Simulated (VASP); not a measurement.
# AlSi2N (P4/mmm) in VASP: a series of runs, part 2 of 2

VASP 6.6.1. Earlier steps stand in the parts before.

**4. Single point, PBE**

This run uses another cell than the first one, of 14.66 Å³/atom.

INCAR reads:

```
  PREC = Accurate
  ENCUT = 600
  EDIFF = 1E-6
  ISMEAR = 0
  SIGMA = 0.2
  LREAL = False
  LASPH = True
  NELM = 120
  ALGO = Normal
  ISIF = 2
  LWAVE = False
  LCHARG = False
  GGA = PE
  NBANDS = 16
  GGA_COMPAT = False
```

KPOINTS reads:

```
regular mesh
0
Gamma
  5 5 6
```

POSCAR reads:

```
AlSi2N
1.0
    4.6991654844      0.0000000000      0.0000000000
    0.0000000000      4.6991654844      0.0000000000
    0.0000000000      0.0000000000      2.6554724312
Al Si N
1 2 1
Direct
    0.0000000000      0.0000000000      0.0000000000
    0.0000000000      0.5000000000      0.0000000000
    0.5000000000      0.0000000000      0.0000000000
    0.5000000000      0.5000000000      0.5000000000
```

Potentials or basis: VASP PAW PBE potentials, release 64 (Al, Si, N).

Run with:

```
$ cat potpaw_PBE.64/Al/POTCAR potpaw_PBE.64/Si/POTCAR potpaw_PBE.64/N/POTCAR > POTCAR
$ mpirun -np 1 vasp_std > vasp.out
```

OUTCAR:

```text
PREC = Accurate
   ENCUT = 600
   EDIFF = 1E-6
   ISMEAR = 0
   LREAL = False
   LASPH = True
   NELM = 120
   ISIF = 2
   GGA = PE

 ion  position               nearest neighbor table
   1  0.000  0.000  0.000-   2 2.35   3 2.35   2 2.35   3 2.35
   2  0.000  0.500  0.000-   1 2.35   1 2.35
   3  0.500  0.000  0.000-   1 2.35   1 2.35
   4  0.500  0.500  0.500-

  LATTYP: Found a simple tetragonal cell.
 ALAT       =     4.6991654844
 C/A-ratio  =     0.5650944705

  Lattice vectors:

 A1 = (   4.6991654844,   0.0000000000,   0.0000000000)
 A2 = (   0.0000000000,   4.6991654844,   0.0000000000)
 A3 = (   0.0000000000,   0.0000000000,   2.6554724312)

Analysis of symmetry for initial positions (statically):
=====================================================================
 Subroutine PRICEL returns:
 Original cell was already a primitive cell.

 Routine SETGRP: Setting up the symmetry group for a
 simple tetragonal supercell.

 Subroutine GETGRP returns: Found 16 space group operations
 (whereof 16 operations were pure point group operations)
 out of a pool of 16 trial point group operations.

The static configuration has the point symmetry D_4h.

Analysis of symmetry for dynamics (positions and initial velocities):
=====================================================================
 Subroutine PRICEL returns:
 Original cell was already a primitive cell.

 Routine SETGRP: Setting up the symmetry group for a
 simple tetragonal supercell.

 Subroutine GETGRP returns: Found 16 space group operations
 (whereof 16 operations were pure point group operations)
 out of a pool of 16 trial point group operations.

The dynamic configuration has the point symmetry D_4h.

 Subroutine INISYM returns: Found 16 space group operations
 (whereof 16 operations are pure point group operations),
 and found     1 'primitive' translations

[... 115 lines left out ...]
   IMIX   =      4    mixing-type and parameters
     AMIX     =   0.40;   BMIX     =  1.00
     AMIX_MAG =   1.60;   BMIX_MAG =  1.00
  volume/ion in A,a.u.               =      14.66        98.93
  Fermi-wavevector in a.u.,A,eV,Ry     =   1.061827  2.006562 15.340248  1.127476
  Thomas-Fermi vector in A             =   2.197257
   LORBIT       =      0    0 simple, 1 ext, 2 COOP (PROOUT), +10 PAW based schemes
   GGA     = PE    functional components
   LHFCALC =     F    Hartree Fock is set to
   AEXX    =    0.0000 exact exchange contribution
   IVDW    =     0    specifies the selected vdW correction
   LEPSILON=     F    determine dielectric tensor
   LRPA    =     F    only Hartree local field effects (RPA)
 non-spin polarized calculation
 Gauss-broadening in eV      SIGMA  =   0.20
  energy-cutoff  :      600.00
  volume of cell :       58.64
 maximum number of plane-waves:      1972
 NGX is ok and might be reduce to    40
   NGX = 19   NGY = 19   NGZ = 11

 number of electron      16.0000001 magnetization

 Free energy of the ion-electron system (eV)
  ---------------------------------------------------
  ext. energy  EPLUGINS =         0.00000000
  ---------------------------------------------------
  free energy    TOTEN  =       -17.79796156 eV

  energy without entropy =      -17.75939578  energy(sigma->0) =      -17.77867867

 E-fermi :   6.9016     XC(G=0): -10.5593

 val. band max:        6.8416801661   @ k =   0.4000   0.0000   0.5000
 cond. band min:       6.9236316671   @ k =   0.2000   0.2000   0.5000
 fundamental gap:      0.0819515010
 Fermi energy:         6.9016145212

 k-point     1 :       0.0000    0.0000    0.0000
  band No.  band energies     occupation
      1      -7.1892      2.00000
      2      -2.9734      2.00000
      3      -0.6141      2.00000
      4       1.3780      2.00000
      5       1.3780      2.00000
      6       5.2028      2.00000
[... 433 lines left out ...]
      3       1.7164      2.00000
      4       2.3186      2.00000
      5       2.5638      2.00000
      6       2.6255      2.00000
[... 8 lines left out ...]
     15      14.3943      0.00000
     16      14.5421      0.00000

------------------------ aborting loop because EDIFF is reached ----------------------------------------

  FORCE on cell =-STRESS in cart. coord.  units (eV):
  Direction    XX          YY          ZZ          XY          YZ          ZX
  --------------------------------------------------------------------------------------
  -------------------------------------------------------------------------------------
  Total        0.0988153      0.0988153     -0.0287635      0.0000000     -0.0000000     -0.0000000
  in kB        2.6999237      2.6999237     -0.7859030      0.0000000     -0.0000000     -0.0000000
  external PRESSURE =       1.5379815 kB  Pullay stress =       0.0000000 kB

 VOLUME and BASIS-vectors are now :
 -----------------------------------------------------------------------------
  energy-cutoff  :      600.00
  volume of cell :       58.64
      direct lattice vectors                 reciprocal lattice vectors
     4.699165484  0.000000000  0.000000000     0.212803742  0.000000000  0.000000000
     0.000000000  4.699165484  0.000000000     0.000000000  0.212803742  0.000000000
     0.000000000  0.000000000  2.655472431     0.000000000  0.000000000  0.376580825

 POSITION                                       TOTAL-FORCE (eV/Angst)
 -----------------------------------------------------------------------------------
      0.00000      0.00000      0.00000         0.000000      0.000000      0.000000
      0.00000      2.34958      0.00000         0.000000      0.000000      0.000000
      2.34958      0.00000      0.00000         0.000000      0.000000      0.000000
      2.34958      2.34958      1.32774         0.000000      0.000000      0.000000
 -----------------------------------------------------------------------------------
    total drift:                                0.000000      0.000000     -0.000000

  FREE ENERGIE OF THE ION-ELECTRON SYSTEM (eV)
  ---------------------------------------------------
  free  energy   TOTEN  =       -17.7979615596 eV

  energy  without entropy=      -17.7593957771  energy(sigma->0) =      -17.77867867
```

OSZICAR:

```text
N       E                     dE             d eps       ncg     rms          rms(c)
DAV:   1     0.361124976272E+02    0.36112E+02   -0.68599E+03   768   0.930E+02
DAV:   2    -0.155562197927E+02   -0.51669E+02   -0.46818E+02  1056   0.153E+02
DAV:   3    -0.184039290969E+02   -0.28477E+01   -0.28044E+01  1032   0.357E+01
DAV:   4    -0.184283928095E+02   -0.24464E-01   -0.24460E-01   944   0.376E+00
DAV:   5    -0.184287317507E+02   -0.33894E-03   -0.33893E-03  1016   0.434E-01    0.606E+00
DAV:   6    -0.186565956798E+02   -0.22786E+00   -0.48010E+00   960   0.130E+01    0.731E+00
DAV:   7    -0.178248301191E+02    0.83177E+00   -0.25406E+00   944   0.707E+00    0.218E+00
DAV:   8    -0.177995621584E+02    0.25268E-01   -0.18593E-01   784   0.276E+00    0.572E-01
DAV:   9    -0.177980594379E+02    0.15027E-02   -0.97252E-03  1024   0.651E-01    0.208E-01
DAV:  10    -0.177979511241E+02    0.10831E-03   -0.52847E-04   936   0.163E-01    0.979E-02
DAV:  11    -0.177979649807E+02   -0.13857E-04   -0.11924E-04   920   0.818E-02    0.285E-02
DAV:  12    -0.177979613416E+02    0.36390E-05   -0.15714E-05   952   0.329E-02    0.452E-03
DAV:  13    -0.177979615596E+02   -0.21799E-06   -0.23332E-06   696   0.107E-02
   1 F= -.17797962E+02 E0= -.17778679E+02  d E =-.385658E-01
```

Run time: 35 s. Hardware: 1 thread of Intel Xeon 8259CL, shared host; peak memory 0.19 GiB.

What came out:

```yaml
Free_energy: -17.7980 eV
Pressure: 0.2 GPa
Band_gap_on_the_k_mesh: zero (bands 8 and 9 overlap by 2.85 eV)
```

Stress tensor (GPa, compression positive):
```
 0.27  0.00  0.00
 0.00  0.27  0.00
 0.00  0.00 -0.08
```

Caveat: the k points lie up to 0.39 Å⁻¹ apart, too coarse for converged energies and pressures of a metal.

**5. Single point, PBE**

This run uses another cell than the first one, of 12.16 Å³/atom.

INCAR reads:

```
PREC = Accurate ; ENCUT = 600
EDIFF = 1E-6 ; ISMEAR = 0
SIGMA = 0.2 ; LREAL = False
LASPH = True ; NELM = 120
ALGO = Normal ; ISIF = 2
LWAVE = False ; LCHARG = False
GGA = PE ; NBANDS = 16
GGA_COMPAT = False
```

KPOINTS reads:

```
Automatic mesh
0
Gamma
  6 6 4
```

POSCAR reads:

```
AlSi2N
1.0
    2.6942509926      0.0000000000      0.0000000000
    0.0000000000      2.6942509926      0.0000000000
    0.0000000000      0.0000000000      6.6998987370
Al Si N
1 2 1
Direct
    0.0000000000      0.0000000000      0.5000000000
    0.5000000000      0.5000000000      0.1886227981
    0.5000000000      0.5000000000      0.8113772019
    0.0000000000      0.0000000000      0.0000000000
```

Run with:

```
$ cat potpaw_PBE.64/Al/POTCAR potpaw_PBE.64/Si/POTCAR potpaw_PBE.64/N/POTCAR > POTCAR
$ mpirun -np 1 vasp_std > vasp.out
```

Run time: 34 s. Hardware: 1 thread of Intel Xeon 8259CL, shared host; peak memory 0.18 GiB.

Results (log left out):

```yaml
Free_energy: -20.1230 eV
Pressure: -0.1 GPa
Band_gap_on_the_k_mesh: zero (bands 8 and 9 overlap by 3.72 eV)
```

Levels at points of the mesh, in eV from the Fermi level:
```tsv
k point	band 6	band 7	band 8	band 9	band 10	band 11
(0.00, 0.00, 0.00)	-2.46	-2.46	0.80	5.01	5.10	6.50
(0.50, 0.00, 0.00)	-5.95	-1.21	-0.27	1.44	2.01	2.61
(0.50, 0.50, 0.00)	-2.24	-2.24	-1.84	-1.84	-1.62	-1.25
(0.00, 0.00, 0.50)	-2.46	-0.87	1.08	5.64	5.70	5.79
(0.50, 0.00, 0.50)	-3.66	-3.55	-1.82	-1.21	4.37	4.81
(0.50, 0.50, 0.50)	-3.30	-3.30	-2.99	0.61	0.61	1.06
```

Caveat: the k points lie up to 0.39 Å⁻¹ apart, too coarse for converged energies and pressures of a metal.

**6. Single point, PBE**

This run uses another cell than the first one, of 14.03 Å³/atom.

INCAR reads:

```
SYSTEM = AlSi2N
ALGO = Normal
EDIFF = 1E-6
ENCUT = 600
GGA = PE
GGA_COMPAT = .False.
ISIF = 2
ISMEAR = 0
LASPH = .True.
LCHARG = .False.
LREAL = .False.
LWAVE = .False.
NBANDS = 16
NELM = 120
PREC = Accurate
SIGMA = 0.2
```

KPOINTS reads:

```
k-points
0
Gamma
  6 6 4
  0 0 0
```

POSCAR reads:

```
AlSi2N
1.0
    3.4446189884      0.0000000000      0.0000000000
    0.0000000000      3.4446189884      0.0000000000
    0.0000000000      0.0000000000      4.7299271519
Al Si N
1 2 1
Direct
    0.0000000000      0.0000000000      0.0000000000
    0.0000000000      0.0000000000      0.5000000000
    0.5000000000      0.5000000000      0.0000000000
    0.5000000000      0.5000000000      0.5000000000
```

Potentials or basis: VASP PAW PBE potentials, release 64 (Al, Si, N).

Run with:

```
$ cat potpaw_PBE.64/Al/POTCAR potpaw_PBE.64/Si/POTCAR potpaw_PBE.64/N/POTCAR > POTCAR
$ mpirun -np 1 vasp_std > vasp.out
```

It took 46 s on 1 thread of Intel Xeon 8259CL, shared host; peak memory 0.19 GiB.

It converged, with:

```
Free energy            : -19.6538 eV
Pressure               : 0.0 GPa
Band gap on the k mesh : zero (bands 8 and 9 overlap by 2.60 eV)
```

Stress tensor (GPa, compression positive):
```
 0.14  0.00  0.00
 0.00  0.14  0.00
 0.00  0.00 -0.28
```

Levels at points of the mesh, in eV from the Fermi level:
| k point | band 5 | band 6 | band 7 | band 8 | band 9 | band 10 | band 11 | band 12 |
| --- | --- | --- | --- | --- | --- | --- | --- | --- |
| (0.00, 0.00, 0.00) | -2.83 | -2.83 | 0.17 | 0.90 | 0.90 | 2.39 | 4.86 | 6.62 |
| (0.50, 0.00, 0.00) | -4.01 | -2.79 | -1.65 | 0.65 | 1.56 | 1.87 | 2.28 | 4.98 |
| (0.50, 0.50, 0.00) | -5.22 | -3.42 | -2.26 | -2.26 | -1.52 | 0.44 | 2.93 | 2.93 |
| (0.00, 0.00, 0.50) | -2.34 | -1.42 | -0.34 | -0.29 | -0.29 | 1.48 | 2.99 | 5.83 |
| (0.50, 0.00, 0.50) | -1.38 | -0.66 | 0.29 | 0.44 | 1.56 | 1.69 | 3.14 | 3.43 |
| (0.50, 0.50, 0.50) | -4.88 | -4.60 | -4.60 | -4.54 | 0.36 | 3.43 | 5.09 | 5.09 |

**7. The runs side by side**

| cell | k mesh | gap on the mesh (eV) | pressure (GPa) |
| --- | --- | --- | --- |
| a = 3.441, b = 3.441, c = 4.554 Å, 4 atoms, atomic positions A | 5 × 5 × 4 | none | -0.2 |
| a = 2.696, b = 2.696, c = 6.625 Å, 4 atoms, atomic positions B | 6 × 6 × 3 | none | 0.0 |
| a = 4.699, b = 4.699, c = 2.655 Å, 4 atoms, atomic positions C | 5 × 5 × 6 | none | 0.2 |
| a = 2.694, b = 2.694, c = 6.700 Å, 4 atoms, atomic positions D | 6 × 6 × 4 | none | -0.1 |
| a = 3.445, b = 3.445, c = 4.730 Å, 4 atoms, atomic positions E | 6 × 6 × 4 | none | 0.0 |

Alike in all rows: task single point; level PBE; potentials or basis VASP PAW PBE potentials, release 64 (Al, Si, N); no spin polarisation; cutoff (eV) 600; smearing gaussian 0.2 eV.

Caveats: some runs use coarse meshes.

Absolute energies hang on the potentials; compare differences alone.

The gap in the log of VASP goes by the Fermi energy; the results here count the filled bands.